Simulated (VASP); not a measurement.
# CdS (I4/mmm) in VASP: single point with HSE06

Aim: the single point of CdS with HSE06.

Everything below comes from runs of VASP 6.6.1. Logs are shortened: lines on timing, memory, paths and dates and some standing lists are left out, and cuts for length are marked.

## (1) The cell of the first run

It takes space group I4/mmm (No. 139, tetragonal). The conventional cell has a = 4.031 Å, b = 4.031 Å, c = 5.276 Å, α = 90.00°, β = 90.00°, γ = 90.00°. Within 3.5 Å of Cd (site symmetry 4/mmm) lie 6 S at 2.64 to 2.85 Å. Within 3.5 Å of S (site symmetry 4/mmm) lie 6 Cd at 2.64 to 2.85 Å.

## (2) Single point, HSE06 (epitaxial xy strain +4.5%)

POSCAR reads:

```
CdS
1.0
    0.0000000000      2.8500268440      2.6377855154
    2.8500268440      0.0000000000      2.6377855154
    2.8500268440      2.8500268440      0.0000000000
Cd S
1 1
Direct
    0.0000000000      0.0000000000      0.0000000000
    0.5000000000      0.5000000000      0.5000000000
```

INCAR.step1 reads:

```
PREC     = Accurate       # precision mode
ENCUT    = 450            # plane-wave cutoff, eV
EDIFF    = 1E-5           # SCF threshold, eV
ISMEAR   = -1             # smearing method
SIGMA    = 0.02           # smearing width, eV
LREAL    = F              # projectors in reciprocal space
LASPH    = T              # aspherical terms in the spheres
NELM     = 120            # most SCF steps
ALGO     = Normal         # electronic algorithm
ISIF     = 2              # what is computed and relaxed
LWAVE    = T              # write WAVECAR
NBANDS   = 16             # bands
GGA      = PE             # functional
GGA_COMPAT= F            
KPAR     = 8
```

INCAR.step2 reads:

```
PREC     = Accurate       # precision mode
ENCUT    = 450            # plane-wave cutoff, eV
EDIFF    = 1E-6           # SCF threshold, eV
ISMEAR   = -1             # smearing method
SIGMA    = 0.02           # smearing width, eV
LREAL    = F              # projectors in reciprocal space
LASPH    = T              # aspherical terms in the spheres
NELM     = 120            # most SCF steps
ALGO     = Normal         # electronic algorithm
ISIF     = 2              # what is computed and relaxed
LWAVE    = F              # write WAVECAR
LCHARG   = T              # write CHGCAR
GGA      = PE             # functional
LHFCALC  = T              # exact exchange
HFSCREEN = 0.2079         # screening, 1/A
PRECFOCK = Normal       
LVHAR    = T            
NBANDS   = 16             # bands
ISTART   = 1            
GGA_COMPAT= F            
KPAR     = 8
```

KPOINTS reads:

```
regular mesh
0
Gamma
  6 6 6
```

Potentials or basis: VASP PAW PBE potentials, release 64 (Cd, S).

Started as:

```bash
cat potpaw_PBE.64/Cd/POTCAR potpaw_PBE.64/S/POTCAR > POTCAR
cp INCAR.step1 INCAR
mpirun -np 8 vasp_std > vasp.out
cp INCAR.step2 INCAR
mpirun -np 8 vasp_std > vasp.out
```

OUTCAR:

```text
PREC = Accurate
   ENCUT = 450
   EDIFF = 1E-6
   ISMEAR = -1
   LREAL = F
   LASPH = T
   NELM = 120
   ISIF = 2
   GGA = PE
   LHFCALC = T
   HFSCREEN = 0.2079
   PRECFOCK = Normal
   ISTART = 1

 ion  position               nearest neighbor table
   1  0.000  0.000  0.000-   2 2.64   2 2.64   2 2.85   2 2.85   2 2.85   2 2.85
   2  0.500  0.500  0.500-   1 2.64   1 2.64   1 2.85   1 2.85   1 2.85   1 2.85

  LATTYP: Found a body centered tetragonal cell.
 ALAT       =     4.0305466159
 C/A-ratio  =     1.3088971630

  Lattice vectors:

 A1 = (   0.0000000000,  -2.8500268440,  -2.6377855154)
 A2 = (   0.0000000000,   2.8500268440,  -2.6377855154)
 A3 = (   2.8500268440,   0.0000000000,   2.6377855154)

Analysis of symmetry for initial positions (statically):
=====================================================================
 Subroutine PRICEL returns:
 Original cell was already a primitive cell.

 Routine SETGRP: Setting up the symmetry group for a
 body centered tetragonal supercell.

 Subroutine GETGRP returns: Found 16 space group operations
 (whereof 16 operations were pure point group operations)
 out of a pool of 16 trial point group operations.

The static configuration has the point symmetry D_4h.

Analysis of symmetry for dynamics (positions and initial velocities):
=====================================================================
 Subroutine PRICEL returns:
 Original cell was already a primitive cell.

 Routine SETGRP: Setting up the symmetry group for a
 body centered tetragonal supercell.

 Subroutine GETGRP returns: Found 16 space group operations
 (whereof 16 operations were pure point group operations)
 out of a pool of 16 trial point group operations.

The dynamic configuration has the point symmetry D_4h.

 Subroutine INISYM returns: Found 16 space group operations
 (whereof 16 operations are pure point group operations),
 and found     1 'primitive' translations

----------------------------------------------------------------------------------------

                                     Primitive cell

  volume of cell :      42.8516

  direct lattice vectors                    reciprocal lattice vectors
     0.000000000  2.850026844  2.637785515    -0.175436944  0.175436944  0.189552940
     2.850026844  0.000000000  2.637785515     0.175436944 -0.175436944  0.189552940
     2.850026844  2.850026844  0.000000000     0.175436944  0.175436944 -0.189552940

  length of vectors
     3.883370371  3.883370371  4.030546616     0.312228378  0.312228378  0.312228378

  position of ions in fractional coordinates (direct lattice)
     0.000000000  0.000000000  0.000000000
     0.500000000  0.500000000  0.500000000

  ion indices of the primitive-cell ions
   primitive index   ion index
                 1           1
                 2           2

----------------------------------------------------------------------------------------

 KPOINTS: regular mesh

Automatic generation of k-mesh.
 Grid dimensions read from file:
 generate k-points for:    6    6    6

 Generating k-lattice:

  Cartesian coordinates                     Fractional coordinates (reciprocal lattice)
    -0.029239491  0.029239491  0.031592157     0.166666667 -0.000000000  0.000000000
     0.029239491 -0.029239491  0.031592157    -0.000000000  0.166666667  0.000000000
     0.029239491  0.029239491 -0.031592157     0.000000000  0.000000000  0.166666667

  Length of vectors
     0.052038063  0.052038063  0.052038063

  Shift w.r.t. Gamma in fractional coordinates (k-lattice)
     0.000000000  0.000000000  0.000000000

 Subroutine IBZKPT returns following result:
 ===========================================

 Found     30 irreducible k-points:

 Following reciprocal coordinates:
            Coordinates               Weight
  0.000000  0.000000  0.000000      1.000000
  0.166667 -0.000000  0.000000      8.000000
  0.333333 -0.000000  0.000000      8.000000
  0.500000 -0.000000  0.000000      4.000000
  0.166667  0.166667  0.000000      2.000000
  0.333333  0.166667  0.000000      8.000000
[... 16 lines left out ...]
  0.333333  0.000000  0.333333      4.000000
  0.500000  0.000000  0.333333     16.000000
 [... further k-points ...]
   k-points           NKPTS =     30   k-points in BZ     NKDIM =    216   number of bands    NBANDS=     16
   number of dos      NEDOS =    301   number of ions     NIONS =      2
   total plane-waves  NPLWV =  21952
   dimension x,y,z NGX =    28 NGY =   28 NGZ =   28
   dimension x,y,z NGXF=    56 NGYF=   56 NGZF=   56
   ions per type =               1   1
   NGX,Y,Z   is equivalent  to a cutoff of  11.99, 11.99, 11.55 a.u.
   NGXF,Y,Z  is equivalent  to a cutoff of  23.97, 23.97, 23.10 a.u.
 SYSTEM =  unknown system
   PREC   = accura    normal or accurate (medium, high low for compatibility)
   ISTART =      1    job   : 0-new  1-cont  2-samecut
   ICHARG =      0    charge: 1-file 2-atom 10-const
   ISPIN  =      1    spin polarized calculation?
   LNONCOLLINEAR =      F non collinear calculations
   LSORBIT =      F    spin-orbit coupling
   LASPH  =      T    aspherical Exc in radial PAW
   ENCUT  =  450.0 eV  33.07 Ry    5.75 a.u.   6.72  6.72  6.97*2*pi/ulx,y,z
   NELM   =    120;   NELMIN=  2; NELMDL=  0     # of ELM steps
   EDIFF  = 0.1E-05   stopping-criterion for ELM
   LREAL  =      F    real-space projection
   EDIFFG = 0.1E-04   stopping-criterion for IOM
   NSW    =      0    number of steps for IOM
   IBRION =     -1    ionic relax: 0-MD 1-quasi-New 2-CG
   NFREE  =      0    steps in history (QN), initial steepest desc. (CG)
   ISIF   =      2    stress and relaxation
   ISYM   =      3    0-nonsym 1-usesym 2-fastsym
   POTIM  = 0.5000    time-step for ionic-motion
   TEBEG  =    0.0;   TEEND  =   0.0 temperature during run
   PSTRESS=    0.0 pullay stress
   NELECT =      18.0000    total number of electrons
   NUPDOWN=      -1.0000    fix difference up-down
   EMIN   =  10.00;   EMAX   =-10.00  energy-range for DOS
   EFERMI =   0.00;   METHOD = LEGACY
   ISMEAR =    -1;   SIGMA  =   0.02  broadening in eV -4-tet -1-fermi 0-gaus
   EFERMI_NEDOS =   21; number of points for ismear=-14 and -15
   IALGO  =     38    algorithm
   IMIX   =      1    mixing-type and parameters
     AMIX     =   0.40;   BMIX     =  1.00
     AMIX_MAG =   1.60;   BMIX_MAG =  1.00
  volume/ion in A,a.u.               =      21.43       144.59
  Fermi-wavevector in a.u.,A,eV,Ry     =   1.226055  2.316908 20.452418  1.503210
  Thomas-Fermi vector in A             =   2.361070
   LORBIT       =      0    0 simple, 1 ext, 2 COOP (PROOUT), +10 PAW based schemes
   GGA     = PE    functional components
   LHFCALC =     T    Hartree Fock is set to
   PRECFOCK=normal    Normal, Fast or Accurate (Low or Medium for compatibility)
   ENCUT4O =  -1.0   cutoff for four orbital integrals eV
   NKREDX  =     1    reduce k-point grid by
   NKREDY  =     1    reduce k-point grid by
   NKREDZ  =     1    reduce k-point grid by
   AEXX    =    0.2500 exact exchange contribution
   HFSCREEN=    0.2079 screening length (either q_TF or 0.3 A-1)
   HFSCREENC=   0.2079 screening length for correlation (either q_TF or 0.3 A-1)
   ENCUTFOCK=  -1.0 apply spherical cutoff to Coloumb kernel
   IVDW    =     0    specifies the selected vdW correction
   LEPSILON=     F    determine dielectric tensor
   LRPA    =     F    only Hartree local field effects (RPA)
 non-spin polarized calculation
  energy-cutoff  :      450.00
  volume of cell :       42.85
 maximum number of plane-waves:       945
  NGX = 24; NGY = 24; NGZ = 24

 number of electron      17.9999993 magnetization

 Free energy of the ion-electron system (eV)
  ---------------------------------------------------
  ext. energy  EPLUGINS =         0.00000000
  ---------------------------------------------------
  free energy    TOTEN  =        -7.29486289 eV

  energy without entropy =       -7.29486289  energy(sigma->0) =       -7.29486289

 E-fermi :   2.4376     XC(G=0):  -8.4061

 val. band max:        2.0162078546   @ k =   0.5000  -0.0000   0.0000
 cond. band min:       2.8958665294   @ k =   0.5000   0.5000   0.0000
 fundamental gap:      0.8796586748
 Fermi energy:         2.4376359983

 k-point     1 :       0.0000    0.0000    0.0000
  band No.  band energies     occupation
      1     -11.9172      2.00000
      2      -6.9366      2.00000
      3      -6.9366      2.00000
      4      -6.9296      2.00000
      5      -6.9212      2.00000
      6      -6.8582      2.00000
[... 8 lines left out ...]
     15      13.8212      0.00000
     16      14.2688      0.00000

 k-point     2 :       0.1667   -0.0000    0.0000
  band No.  band energies     occupation
      1     -11.6796      2.00000
      2      -7.0048      2.00000
      3      -6.9899      2.00000
      4      -6.9411      2.00000
      5      -6.8825      2.00000
      6      -6.8419      2.00000
[... 8 lines left out ...]
     15      13.2557      0.00000
     16      14.4292      0.00000

 k-point     3 :       0.3333   -0.0000    0.0000
  band No.  band energies     occupation
      1     -11.1187      2.00000
      2      -7.1794      2.00000
      3      -7.1038      2.00000
      4      -7.0060      2.00000
      5      -6.7827      2.00000
      6      -6.7753      2.00000
[... 8 lines left out ...]
     15      14.8015      0.00000
     16      14.9057      0.00000

 k-point     4 :       0.5000   -0.0000    0.0000
  band No.  band energies     occupation
      1     -10.7722      2.00000
      2      -7.2796      2.00000
      3      -7.1592      2.00000
      4      -7.0716      2.00000
      5      -6.7493      2.00000
      6      -6.7204      2.00000
[... 8 lines left out ...]
     15      15.8467      0.00000
     16      16.5865      0.00000
[... 324 lines left out ...]
 k-point    22 :      -0.3333    0.5000    0.1667
  band No.  band energies     occupation
      1     -10.9489      2.00000
      2      -6.9555      2.00000
      3      -6.9248      2.00000
      4      -6.7962      2.00000
      5      -6.6741      2.00000
      6      -6.0058      2.00000
[... 8 lines left out ...]
     15      17.0046      0.00000
     16      17.9529      0.00000

 k-point    23 :       0.3333    0.0000    0.3333
  band No.  band energies     occupation
      1     -11.2448      2.00000
      2      -7.0235      2.00000
      3      -6.8866      2.00000
      4      -6.7491      2.00000
      5      -6.7441      2.00000
      6      -6.6468      2.00000
[... 8 lines left out ...]
     15      16.6170      0.00000
     16      18.2530      0.00000

 k-point    24 :       0.5000    0.0000    0.3333
  band No.  band energies     occupation
      1     -11.0388      2.00000
      2      -7.0210      2.00000
      3      -6.9493      2.00000
      4      -6.7635      2.00000
      5      -6.7038      2.00000
      6      -6.3430      2.00000
[... 8 lines left out ...]
     15      17.0094      0.00000
     16      18.4042      0.00000

 [... further k-points ...]

------------------------ aborting loop because EDIFF is reached ----------------------------------------

  FORCE on cell =-STRESS in cart. coord.  units (eV):
  Direction    XX          YY          ZZ          XY          YZ          ZX
  --------------------------------------------------------------------------------------
  -------------------------------------------------------------------------------------
  Total       -1.2010508     -1.2010508      0.0382656      0.0000000      0.0000000      0.0000000
  in kB      -44.9060234    -44.9060234      1.4307102      0.0000000      0.0000000      0.0000000
  external PRESSURE =     -29.4604456 kB  Pullay stress =       0.0000000 kB

 VOLUME and BASIS-vectors are now :
 -----------------------------------------------------------------------------
  energy-cutoff  :      450.00
  volume of cell :       42.85
      direct lattice vectors                 reciprocal lattice vectors
     0.000000000  2.850026844  2.637785515    -0.175436944  0.175436944  0.189552940
     2.850026844  0.000000000  2.637785515     0.175436944 -0.175436944  0.189552940
     2.850026844  2.850026844  0.000000000     0.175436944  0.175436944 -0.189552940

 POSITION                                       TOTAL-FORCE (eV/Angst)
 -----------------------------------------------------------------------------------
      0.00000      0.00000      0.00000         0.000000     -0.000000     -0.000000
      2.85003      2.85003      2.63779        -0.000000      0.000000      0.000000
 -----------------------------------------------------------------------------------
    total drift:                                0.000003      0.000001     -0.000008

  FREE ENERGIE OF THE ION-ELECTRON SYSTEM (eV)
  ---------------------------------------------------
  free  energy   TOTEN  =        -7.2948628890 eV

  energy  without entropy=       -7.2948628890  energy(sigma->0) =       -7.29486289
```

Wall time 5.7 min (8 MPI ranks of Intel Xeon 6975P-C (Granite Rapids), shared host); peak memory 0.27 GiB.

Results:

- Free energy: -7.2949 eV
- Pressure: -2.9 GPa
- Band gap on the k mesh: 0.88 eV (least direct gap 2.27 eV)

Levels at points of the mesh, in eV from the valence-band top:
```
           k point  band 5  band 6  band 7  band 8  band 9  band 10  band 11  band 12  band 13  band 14
(0.00, 0.00, 0.00)   -8.94   -8.87   -1.15   -0.68   -0.68     1.60    10.08    10.08    10.47    11.80
(0.50, 0.00, 0.00)   -8.77   -8.74   -5.17   -0.35    0.00     4.25     6.49     7.37     7.92    13.10
(0.50, 0.50, 0.00)   -8.69   -7.85   -4.44   -2.42   -2.42     0.88     6.54    11.27    11.99    11.99
(0.50, 0.00, 0.50)   -8.68   -8.04   -4.43   -2.53   -1.81     1.20     7.01    10.54    11.56    13.41
```

Caveat: the cell differs from its parent crystal (epitaxial xy strain +4.5%); the structure was generated, so it needn't be the stable form of CdS; the PAW data sets were made with another functional, which shifts forces and pressure a little. A k mesh can miss the band edges.
